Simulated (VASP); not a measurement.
# SiRu (Pm-3m) in VASP: elastic constants with PBEsol

Aim: the elastic constants of SiRu with PBEsol.

All numbers are computed with VASP 6.6.1; they aren't measurements. Logs are shortened: lines on timing, memory, paths and dates and some standing lists are left out, and cuts for length are marked.

### Step 1. The cell of the first run

The structure is cubic, space group Pm-3m (No. 221). The conventional cell has a = 2.910 Å, b = 2.910 Å, c = 2.910 Å, α = 90.00°, β = 90.00°, γ = 90.00°. Si (site symmetry m-3m) has 8 Ru at 2.52 Å and 6 Si at 2.91 Å within 3.3 Å. Ru (site symmetry m-3m) has 8 Si at 2.52 Å and 6 Ru at 2.91 Å within 3.3 Å.

### Step 2. Elastic constants, PBEsol

Contents of INCAR:

```
ALGO     = Normal         # electronic algorithm
EDIFF    = 1E-8           # SCF threshold, eV
ENCUT    = 600            # plane-wave cutoff, eV
GGA      = PS             # functional
IBRION   = 6              # ionic algorithm
ISIF     = 3              # what is computed and relaxed
ISMEAR   = -1             # smearing method
LASPH    = True           # aspherical terms in the spheres
LCHARG   = True           # write CHGCAR
LREAL    = False          # projectors in reciprocal space
LWAVE    = False          # write WAVECAR
NBANDS   = 16             # bands
NELM     = 100            # most SCF steps
NFREE    = 2            
NSW      = 1              # ionic steps
POTIM    = 0.015          # step
PREC     = Accurate       # precision mode
SIGMA    = 0.15           # smearing width, eV
```

Contents of KPOINTS:

```
k-points
0
Gamma
  14 14 14
```

Contents of POSCAR:

```
SiRu
1.0
    2.9103721574      0.0000000000      0.0000000000
    0.0000000000      2.9103721574      0.0000000000
    0.0000000000      0.0000000000      2.9103721574
Si Ru
1 1
Direct
    0.5000000000      0.5000000000      0.5000000000
    0.0000000000      0.0000000000      0.0000000000
```

Potentials or basis: VASP PAW PBE potentials, release 64 (Si, Ru_pv).

On the command line:

```console
$ cat potpaw_PBE.64/Si/POTCAR potpaw_PBE.64/Ru_pv/POTCAR > POTCAR
$ mpirun -np 1 vasp_std > vasp.out
```

OUTCAR:

```text
EDIFF = 1E-8
   ENCUT = 600
   GGA = PS
   IBRION = 6
   ISIF = 3
   ISMEAR = -1
   LASPH = True
   LREAL = False
   NELM = 100
   NFREE = 2
   NSW = 1
   POTIM = 0.015
   PREC = Accurate

 ion  position               nearest neighbor table
   1  0.500  0.500  0.500-   2 2.52   2 2.52   2 2.52   2 2.52   2 2.52   2 2.52   2 2.52   2 2.52

   2  0.000  0.000  0.000-   1 2.52   1 2.52   1 2.52   1 2.52   1 2.52   1 2.52   1 2.52   1 2.52

  LATTYP: Found a simple cubic cell.
 ALAT       =     2.9103721574

  Lattice vectors:

 A1 = (   2.9103721574,   0.0000000000,   0.0000000000)
 A2 = (   0.0000000000,   2.9103721574,   0.0000000000)
 A3 = (   0.0000000000,   0.0000000000,   2.9103721574)

Analysis of symmetry for initial positions (statically):
=====================================================================
 Subroutine PRICEL returns:
 Original cell was already a primitive cell.

 Routine SETGRP: Setting up the symmetry group for a
 simple cubic supercell.

 Subroutine GETGRP returns: Found 48 space group operations
 (whereof 48 operations were pure point group operations)
 out of a pool of 48 trial point group operations.

The static configuration has the point symmetry O_h .

Analysis of symmetry for dynamics (positions and initial velocities):
=====================================================================
 Subroutine PRICEL returns:
 Original cell was already a primitive cell.

 Routine SETGRP: Setting up the symmetry group for a
 simple cubic supercell.

 Subroutine GETGRP returns: Found 48 space group operations
 (whereof 48 operations were pure point group operations)
 out of a pool of 48 trial point group operations.

The dynamic configuration has the point symmetry O_h .

 Subroutine INISYM returns: Found 48 space group operations
 (whereof 48 operations are pure point group operations),
 and found     1 'primitive' translations

----------------------------------------------------------------------------------------

                                     Primitive cell

  volume of cell :      24.6516

  direct lattice vectors                    reciprocal lattice vectors
     2.910372157  0.000000000  0.000000000     0.343598669  0.000000000  0.000000000
     0.000000000  2.910372157  0.000000000     0.000000000  0.343598669  0.000000000
     0.000000000  0.000000000  2.910372157     0.000000000  0.000000000  0.343598669

  length of vectors
     2.910372157  2.910372157  2.910372157     0.343598669  0.343598669  0.343598669

  position of ions in fractional coordinates (direct lattice)
     0.500000000  0.500000000  0.500000000
     0.000000000  0.000000000  0.000000000

  ion indices of the primitive-cell ions
   primitive index   ion index
                 1           1
                 2           2

----------------------------------------------------------------------------------------

 KPOINTS: k-points

Automatic generation of k-mesh.
 Grid dimensions read from file:
 generate k-points for:   14   14   14

 Generating k-lattice:

  Cartesian coordinates                     Fractional coordinates (reciprocal lattice)
[... 104 lines left out ...]
  ---------------------------------------------------
  ext. energy  EPLUGINS =         0.00000000
  ---------------------------------------------------
  free energy    TOTEN  =       -17.36033005 eV

  energy without entropy =      -17.33513090  energy(sigma->0) =      -17.34773048

------------------------ aborting loop because EDIFF is reached ----------------------------------------

  FORCE on cell =-STRESS in cart. coord.  units (eV):
  Direction    XX          YY          ZZ          XY          YZ          ZX
  --------------------------------------------------------------------------------------
  -------------------------------------------------------------------------------------
  Total        0.0303813      0.0303813      0.0303813      0.0000000     -0.0000000     -0.0000000
  in kB        1.9745643      1.9745643      1.9745643      0.0000000     -0.0000000     -0.0000000
  external PRESSURE =       1.9745643 kB  Pullay stress =       0.0000000 kB
[... 89 lines left out ...]
  FREE ENERGIE OF THE ION-ELECTRON SYSTEM (eV)
  ---------------------------------------------------
  free  energy   TOTEN  =       -17.3503024857 eV

  energy  without entropy=      -17.3258794247  energy(sigma->0) =      -17.33809096

[... ionic steps 4 to 14 ...]

--------------------------------------- Ionic step       15  -------------------------------------------

 number of electron      18.0000002 magnetization

------------------------ aborting loop because EDIFF is reached ----------------------------------------
[... 67 lines left out ...]
--------------------------------------- Ionic step       17  -------------------------------------------

 number of electron      18.0000002 magnetization

 Free energy of the ion-electron system (eV)
  ---------------------------------------------------
  ext. energy  EPLUGINS =         0.00000000
  ---------------------------------------------------
  free energy    TOTEN  =       -17.35978415 eV

  energy without entropy =      -17.33460603  energy(sigma->0) =      -17.34719509

 E-fermi :  13.5405     XC(G=0): -13.3849

 val. band max:       13.5134610981   @ k =   0.5000   0.3571   0.2857
 cond. band min:      13.5954869916   @ k =   0.5000   0.5000   0.4286
 fundamental gap:      0.0820258935
 Fermi energy:        13.5405371441

 k-point     1 :       0.0000    0.0000    0.0000
  band No.  band energies     occupation
      1     -29.3720      2.00000
      2     -29.3720      2.00000
      3     -29.3718      2.00000
      4       0.1733      2.00000
      5       8.2247      2.00000
      6       8.2248      2.00000
[... 433 lines left out ...]
      3     -29.3410      2.00000
      4       3.0394      2.00000
      5       7.0478      2.00000
      6       9.0485      2.00000
[... 8 lines left out ...]
     15      24.3304      0.00000
     16      25.6724      0.00000

 [... further k-points ...]

------------------------ aborting loop because EDIFF is reached ----------------------------------------

  FORCE on cell =-STRESS in cart. coord.  units (eV):
  Direction    XX          YY          ZZ          XY          YZ          ZX
  --------------------------------------------------------------------------------------
  -------------------------------------------------------------------------------------
  Total        0.0329585      0.0341646      0.0341646      0.0000000     -0.0000000      0.0000000
  in kB        2.1420625      2.2204510      2.2204510      0.0000000     -0.0000000      0.0000000
  external PRESSURE =       2.1943215 kB  Pullay stress =       0.0000000 kB
[... 17 lines left out ...]
  FREE ENERGIE OF THE ION-ELECTRON SYSTEM (eV)
  ---------------------------------------------------
  free  energy   TOTEN  =       -17.3597841459 eV

  energy  without entropy=      -17.3346060339  energy(sigma->0) =      -17.34719509

 INTERNAL STRAIN TENSORS FROM STRAINED CELLS
 ============================================

 INTERNAL STRAIN TENSOR FOR ION    1 for displacements in x,y,z  (eV/Angst):
          X           Y           Z          XY          YZ          ZX
  --------------------------------------------------------------------------------
  x     0.00000     0.00000     0.00000     0.00000     0.00000     0.00000
  y     0.00000     0.00000     0.00000     0.00000     0.00000     0.00000
  z     0.00000     0.00000     0.00000     0.00000     0.00000     0.00000

 INTERNAL STRAIN TENSORS FROM DISPLACED ATOMS
 ============================================

 INTERNAL STRAIN TENSOR FOR ION    1 for displacements in x,y,z  (eV/Angst):
          X           Y           Z          XY          YZ          ZX
  --------------------------------------------------------------------------------
  x     0.00000     0.00000     0.00000     0.00000     0.00000     0.00000
  y     0.00000     0.00000     0.00000     0.00000     0.00000     0.00000
  z     0.00000     0.00000     0.00000     0.00000     0.00000     0.00000

 INTERNAL STRAIN TENSOR FOR ION    2 for displacements in x,y,z  (eV/Angst):
          X           Y           Z          XY          YZ          ZX
  --------------------------------------------------------------------------------
  x     0.00000     0.00000     0.00000     0.00000     0.00000     0.00000
  y     0.00000     0.00000     0.00000     0.00000     0.00000     0.00000
  z     0.00000     0.00000     0.00000     0.00000     0.00000     0.00000

 Eigenvectors and eigenvalues of the dynamical matrix
 ----------------------------------------------------

   1 f  =    7.348325 THz    46.170888 2PiTHz  245.113739 cm-1    30.390217 meV
             X         Y         Z           dx          dy          dz
      1.455186  1.455186  1.455186    -0.884623   -0.000000   -0.000000
      0.000000  0.000000  0.000000     0.466307    0.000000    0.000000
[... 21 lines left out ...]
   6 f/i=    0.000085 THz     0.000536 2PiTHz    0.002846 cm-1     0.000353 meV
             X         Y         Z           dx          dy          dz
      1.455186  1.455186  1.455186     0.000000    0.208505    0.417095
      0.000000  0.000000  0.000000     0.000000    0.395551    0.791263

--------------------------------------------------------------------------------------------------------

 ELASTIC MODULI CONTR FROM IONIC RELAXATION (kBar)
 Direction    XX          YY          ZZ          XY          YZ          ZX
 --------------------------------------------------------------------------------
 XX           0.0000      0.0000      0.0000      0.0000      0.0000      0.0000
 YY           0.0000      0.0000      0.0000      0.0000      0.0000      0.0000
 ZZ           0.0000      0.0000      0.0000      0.0000      0.0000      0.0000
 XY           0.0000      0.0000      0.0000      0.0000      0.0000      0.0000
 YZ           0.0000      0.0000      0.0000      0.0000      0.0000      0.0000
 ZX           0.0000      0.0000      0.0000      0.0000      0.0000      0.0000
 --------------------------------------------------------------------------------

 TOTAL ELASTIC MODULI (kBar)
 Direction    XX          YY          ZZ          XY          YZ          ZX
 --------------------------------------------------------------------------------
 XX        5324.7227   1496.6910   1496.6910     -0.0000     -0.0000      0.0000
 YY        1496.6910   5324.7227   1496.6910     -0.0000     -0.0000     -0.0000
 ZZ        1496.6910   1496.6910   5324.7227     -0.0000     -0.0000      0.0000
 XY          -0.0000     -0.0000     -0.0000    906.0665      0.0000      0.0000
 YZ          -0.0000     -0.0000     -0.0000      0.0000    906.0665      0.0000
 ZX           0.0000     -0.0000      0.0000      0.0000      0.0000    906.0665
 --------------------------------------------------------------------------------
```

It took 11 min on 1 thread of Intel Xeon 6975P-C (Granite Rapids), shared host; peak memory 0.68 GiB.

What came out:

* Elastic constants C11, C12, C44: 532, 150, 91 GPa
* Voigt bulk modulus: 277 GPa
* Highest phonon frequency at Γ, LO-TO splitting left out: 245 cm⁻¹

Phonon frequencies in cm⁻¹ (negative: imaginary):
| q point | frequencies |
| --- | --- |
| (0.000, 0.000, 0.000) | 0 0 0 245 245 245 |

Elastic tensor in Voigt notation (GPa, in the Cartesian axes of the cell as first typed):
```
532 150 150   0   0   0
150 532 150   0   0   0
150 150 532   0   0   0
  0   0   0  91   0   0
  0   0   0   0  91   0
  0   0   0   0   0  91
```

Clamped-ion elastic tensor (GPa):
```
532 150 150   0   0   0
150 532 150   0   0   0
150 150 532   0   0   0
  0   0   0  91   0   0
  0   0   0   0  91   0
  0   0   0   0   0  91
```

Caveat: the PAW data sets were made with another functional, which shifts forces and pressure a little.
